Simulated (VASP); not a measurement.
# Lu (Pm-3m) in VASP: notebook

The runs below take Lu through single point, relaxation of cell and atoms, with PBE.

Program: VASP 6.6.1. These are calculated values, not measurements. Logs are shortened: lines on timing, memory, paths and dates and some standing lists are left out, and cuts for length are marked.

## 1. The cell of the first run

It takes space group Pm-3m (No. 221, cubic). Conventional cell: a = 3.203 Å, b = 3.203 Å, c = 3.203 Å, α = 90.00°, β = 90.00°, γ = 90.00°. Lu (site symmetry m-3m) has 6 Lu at 3.20 Å within 4.2 Å.

This isn't the form of Lu at room conditions, which is hcp.

## 2. Single point, PBE

Contents of INCAR:

```
SYSTEM = Lu
PREC = Accurate
ENCUT = 520
EDIFF = 1E-6
ISMEAR = -1
SIGMA = 0.03
LREAL = .FALSE.
LASPH = .TRUE.
NELM = 60
ALGO = Normal
ISIF = 2
LWAVE = .FALSE.
LCHARG = .TRUE.
GGA = PE
LELF = .TRUE.
LVHAR = .TRUE.
NBANDS = 18
```

Contents of KPOINTS:

```
regular mesh
0
G
  13 13 13
  0 0 0
```

Contents of POSCAR:

```
Lu
1.0
    3.2028314110      0.0000000000      0.0000000000
    0.0000000000      3.2028314110      0.0000000000
    0.0000000000      0.0000000000      3.2028314110
Lu
1
Direct
    0.0000000000      0.0000000000      0.0000000000
```

Potentials or basis: VASP PAW PBE potentials, release 64 (Lu).

Command:

```bash
> cat potpaw_PBE.64/Lu/POTCAR > POTCAR
> mpirun -np 1 vasp_std > vasp.out
```

OUTCAR:

```text
SYSTEM = Lu
   PREC = Accurate
   ENCUT = 520
   EDIFF = 1E-6
   ISMEAR = -1
   LREAL = .FALSE.
   LASPH = .TRUE.
   NELM = 60
   ISIF = 2
   GGA = PE

 ion  position               nearest neighbor table
   1  0.000  0.000  0.000-

  LATTYP: Found a simple cubic cell.
 ALAT       =     3.2028314110

  Lattice vectors:

 A1 = (   3.2028314110,   0.0000000000,   0.0000000000)
 A2 = (   0.0000000000,   3.2028314110,   0.0000000000)
 A3 = (   0.0000000000,   0.0000000000,   3.2028314110)

Analysis of symmetry for initial positions (statically):
=====================================================================
 Subroutine PRICEL returns:
 Original cell was already a primitive cell.

 Routine SETGRP: Setting up the symmetry group for a
 simple cubic supercell.

 Subroutine GETGRP returns: Found 48 space group operations
 (whereof 48 operations were pure point group operations)
 out of a pool of 48 trial point group operations.

The static configuration has the point symmetry O_h .

Analysis of symmetry for dynamics (positions and initial velocities):
=====================================================================
 Subroutine PRICEL returns:
 Original cell was already a primitive cell.

 Routine SETGRP: Setting up the symmetry group for a
 simple cubic supercell.

 Subroutine GETGRP returns: Found 48 space group operations
 (whereof 48 operations were pure point group operations)
 out of a pool of 48 trial point group operations.

The dynamic configuration has the point symmetry O_h .

 Subroutine INISYM returns: Found 48 space group operations
 (whereof 48 operations are pure point group operations),
 and found     1 'primitive' translations

----------------------------------------------------------------------------------------

                                     Primitive cell

  volume of cell :      32.8551

  direct lattice vectors                    reciprocal lattice vectors
     3.202831411  0.000000000  0.000000000     0.312223739  0.000000000  0.000000000
     0.000000000  3.202831411  0.000000000     0.000000000  0.312223739  0.000000000
     0.000000000  0.000000000  3.202831411     0.000000000  0.000000000  0.312223739

  length of vectors
     3.202831411  3.202831411  3.202831411     0.312223739  0.312223739  0.312223739

  position of ions in fractional coordinates (direct lattice)
     0.000000000  0.000000000  0.000000000

  ion indices of the primitive-cell ions
   primitive index   ion index
                 1           1

----------------------------------------------------------------------------------------

 KPOINTS: regular mesh

Automatic generation of k-mesh.
 Grid dimensions read from file:
 generate k-points for:   13   13   13

 Generating k-lattice:

  Cartesian coordinates                     Fractional coordinates (reciprocal lattice)
     0.024017211  0.000000000  0.000000000     0.076923077  0.000000000  0.000000000
     0.000000000  0.024017211  0.000000000     0.000000000  0.076923077  0.000000000
     0.000000000  0.000000000  0.024017211     0.000000000  0.000000000  0.076923077

  Length of vectors
     0.024017211  0.024017211  0.024017211

  Shift w.r.t. Gamma in fractional coordinates (k-lattice)
     0.000000000  0.000000000  0.000000000

 Subroutine IBZKPT returns following result:
 ===========================================

 Found     84 irreducible k-points:

 Following reciprocal coordinates:
            Coordinates               Weight
  0.000000  0.000000  0.000000      1.000000
  0.076923  0.000000  0.000000      6.000000
  0.153846  0.000000  0.000000      6.000000
  0.230769  0.000000  0.000000      6.000000
  0.307692  0.000000  0.000000      6.000000
  0.384615  0.000000  0.000000      6.000000
[... 16 lines left out ...]
  0.307692  0.307692  0.000000     12.000000
  0.384615  0.307692  0.000000     24.000000
 [... further k-points ...]
   k-points           NKPTS =     84   k-points in BZ     NKDIM =     84   number of bands    NBANDS=     18
   number of dos      NEDOS =    301   number of ions     NIONS =      1
   total plane-waves  NPLWV =  13824
   dimension x,y,z NGX =    24 NGY =   24 NGZ =   24
   dimension x,y,z NGXF=    48 NGYF=   48 NGZF=   48
   ions per type =               1
   NGX,Y,Z   is equivalent  to a cutoff of  12.46, 12.46, 12.46 a.u.
   NGXF,Y,Z  is equivalent  to a cutoff of  24.91, 24.91, 24.91 a.u.
 SYSTEM =  Lu
   PREC   = accura    normal or accurate (medium, high low for compatibility)
   ISTART =      0    job   : 0-new  1-cont  2-samecut
   ICHARG =      2    charge: 1-file 2-atom 10-const
   ISPIN  =      1    spin polarized calculation?
   LNONCOLLINEAR =      F non collinear calculations
   LSORBIT =      F    spin-orbit coupling
   LASPH  =      T    aspherical Exc in radial PAW
   ENCUT  =  520.0 eV  38.22 Ry    6.18 a.u.   5.96  5.96  5.96*2*pi/ulx,y,z
   NELM   =     60;   NELMIN=  2; NELMDL= -5     # of ELM steps
   EDIFF  = 0.1E-05   stopping-criterion for ELM
   LREAL  =      F    real-space projection
[... 7 lines left out ...]
   TEBEG  =    0.0;   TEEND  =   0.0 temperature during run
   PSTRESS=    0.0 pullay stress
   NELECT =      25.0000    total number of electrons
   NUPDOWN=      -1.0000    fix difference up-down
   EMIN   =  10.00;   EMAX   =-10.00  energy-range for DOS
   EFERMI =   0.00;   METHOD = LEGACY
   ISMEAR =    -1;   SIGMA  =   0.03  broadening in eV -4-tet -1-fermi 0-gaus
   EFERMI_NEDOS =   21; number of points for ismear=-14 and -15
   IALGO  =     38    algorithm
   IMIX   =      4    mixing-type and parameters
     AMIX     =   0.40;   BMIX     =  1.00
     AMIX_MAG =   1.60;   BMIX_MAG =  1.00
  volume/ion in A,a.u.               =      32.86       221.72
  Fermi-wavevector in a.u.,A,eV,Ry     =   1.494585  2.824357 30.392500  2.233786
  Thomas-Fermi vector in A             =   2.606839
   LORBIT       =      0    0 simple, 1 ext, 2 COOP (PROOUT), +10 PAW based schemes
   GGA     = PE    functional components
   LHFCALC =     F    Hartree Fock is set to
   AEXX    =    0.0000 exact exchange contribution
   IVDW    =     0    specifies the selected vdW correction
   LEPSILON=     F    determine dielectric tensor
   LRPA    =     F    only Hartree local field effects (RPA)
 non-spin polarized calculation
  energy-cutoff  :      520.00
  volume of cell :       32.86
 maximum number of plane-waves:       906
 NGX is ok and might be reduce to    24
   NGX = 11   NGY = 11   NGZ = 11

 number of electron      25.0000005 magnetization

 Free energy of the ion-electron system (eV)
  ---------------------------------------------------
  ext. energy  EPLUGINS =         0.00000000
  ---------------------------------------------------
  free energy    TOTEN  =        -3.66820493 eV

  energy without entropy =       -3.66158248  energy(sigma->0) =       -3.66489371

 E-fermi :   1.7387     XC(G=0): -10.0552

 val. band max:        1.7268077500   @ k =   0.1538   0.0769   0.0000
 cond. band min:       1.7512472195   @ k =   0.3846   0.0000   0.0000
 fundamental gap:      0.0244394695
 Fermi energy:         1.7387399357

 k-point     1 :       0.0000    0.0000    0.0000
  band No.  band energies     occupation
      1     -54.9916      2.00000
      2     -25.3996      2.00000
      3     -25.3996      2.00000
      4     -25.3996      2.00000
      5      -3.9110      2.00000
      6      -3.7031      2.00000
[... 10 lines left out ...]
     17       7.7338      0.00000
     18      12.2414      0.00000

 k-point     2 :       0.0769    0.0000    0.0000
  band No.  band energies     occupation
      1     -54.9900      2.00000
      2     -25.4314      2.00000
      3     -25.3970      2.00000
      4     -25.3970      2.00000
      5      -3.7918      2.00000
      6      -3.7052      2.00000
[... 10 lines left out ...]
     17       7.7501      0.00000
     18      11.5586      0.00000

 k-point     3 :       0.1538    0.0000    0.0000
  band No.  band energies     occupation
      1     -54.9858      2.00000
      2     -25.5185      2.00000
      3     -25.3897      2.00000
      4     -25.3897      2.00000
      5      -3.7107      2.00000
      6      -3.6987      2.00000
[... 10 lines left out ...]
     17       7.7957      0.00000
     18      10.3804      0.00000

 k-point     4 :       0.2308    0.0000    0.0000
  band No.  band energies     occupation
      1     -54.9799      2.00000
      2     -25.6389      2.00000
      3     -25.3793      2.00000
      4     -25.3793      2.00000
      5      -3.7185      2.00000
      6      -3.7171      2.00000
[... 10 lines left out ...]
     17       7.8611      0.00000
     18       9.4282      0.00000

 k-point     5 :       0.3077    0.0000    0.0000
  band No.  band energies     occupation
      1     -54.9736      2.00000
      2     -25.7639      2.00000
      3     -25.3683      2.00000
      4     -25.3683      2.00000
      5      -3.7359      2.00000
      6      -3.7264      2.00000
[... 10 lines left out ...]
     17       7.9319      0.00000
     18       9.0252      0.00000

 k-point     6 :       0.3846    0.0000    0.0000
  band No.  band energies     occupation
      1     -54.9683      2.00000
      2     -25.8655      2.00000
      3     -25.3592      2.00000
      4     -25.3592      2.00000
      5      -3.7504      2.00000
      6      -3.7329      2.00000
[... 307 lines left out ...]
 k-point    21 :       0.3846    0.2308    0.0000
  band No.  band energies     occupation
      1     -54.9568      2.00000
      2     -25.8369      2.00000
      3     -25.5894      2.00000
      4     -25.3397      2.00000
      5      -3.7437      2.00000
      6      -3.7142      2.00000
[... 10 lines left out ...]
     17       6.6824      0.00000
     18       9.8052      0.00000

 k-point    22 :       0.4615    0.2308    0.0000
  band No.  band energies     occupation
      1     -54.9539      2.00000
      2     -25.8924      2.00000
      3     -25.5832      2.00000
      4     -25.3346      2.00000
      5      -3.7508      2.00000
      6      -3.7166      2.00000
[... 10 lines left out ...]
     17       6.7319      0.00000
     18       9.8139      0.00000

 k-point    23 :       0.3077    0.3077    0.0000
  band No.  band energies     occupation
      1     -54.9558      2.00000
      2     -25.7284      2.00000
      3     -25.7163      2.00000
      4     -25.3380      2.00000
      5      -3.7304      2.00000
      6      -3.7281      2.00000
[... 10 lines left out ...]
     17       6.1699      0.00000
     18      10.2723      0.00000

 k-point    24 :       0.3846    0.3077    0.0000
  band No.  band energies     occupation
      1     -54.9506      2.00000
      2     -25.8214      2.00000
      3     -25.7100      2.00000
      4     -25.3291      2.00000
      5      -3.7415      2.00000
      6      -3.7280      2.00000
[... 10 lines left out ...]
     17       6.1460      0.00000
     18       9.9145      0.00000

 [... further k-points ...]
[... 5 lines left out ...]
  --------------------------------------------------------------------------------------
  -------------------------------------------------------------------------------------
  Total        0.0249966      0.0249966      0.0249966     -0.0000000     -0.0000000      0.0000000
  in kB        1.2189572      1.2189572      1.2189572     -0.0000000     -0.0000000      0.0000000
  external PRESSURE =       1.2189572 kB  Pullay stress =       0.0000000 kB

 VOLUME and BASIS-vectors are now :
 -----------------------------------------------------------------------------
  energy-cutoff  :      520.00
  volume of cell :       32.86
      direct lattice vectors                 reciprocal lattice vectors
     3.202831411  0.000000000  0.000000000     0.312223739  0.000000000  0.000000000
     0.000000000  3.202831411  0.000000000     0.000000000  0.312223739  0.000000000
     0.000000000  0.000000000  3.202831411     0.000000000  0.000000000  0.312223739

 POSITION                                       TOTAL-FORCE (eV/Angst)
 -----------------------------------------------------------------------------------
      0.00000      0.00000      0.00000         0.000000      0.000000      0.000000
 -----------------------------------------------------------------------------------
    total drift:                                0.000000     -0.000000      0.000000

  FREE ENERGIE OF THE ION-ELECTRON SYSTEM (eV)
  ---------------------------------------------------
  free  energy   TOTEN  =        -3.6682049289 eV

  energy  without entropy=       -3.6615824821  energy(sigma->0) =       -3.66489371
```

Run time: 25 s. Hardware: 1 thread of Intel Xeon Platinum 8375C at 2.90GHz (Ice Lake), shared host; peak memory 0.18 GiB.

Results:

```
Free energy            : -3.6682 eV
Pressure               : 0.1 GPa
Band gap on the k mesh : zero (an odd number of electrons rules out a gap without spin polarisation)
```

Levels at points of the mesh, in eV from the Fermi level:
```tsv
k point	band 9	band 10	band 11	band 12	band 13	band 14	band 15	band 16
(0.00, 0.00, 0.00)	-5.41	-5.41	-5.41	-5.38	-0.40	-0.40	6.00	6.00
```

Caveat: spin-orbit coupling is left out, which moves the levels of the heavy elements.

(Part 1 of 2 ends here.)

The gap in the log of VASP goes by the Fermi energy; the results here count the filled bands.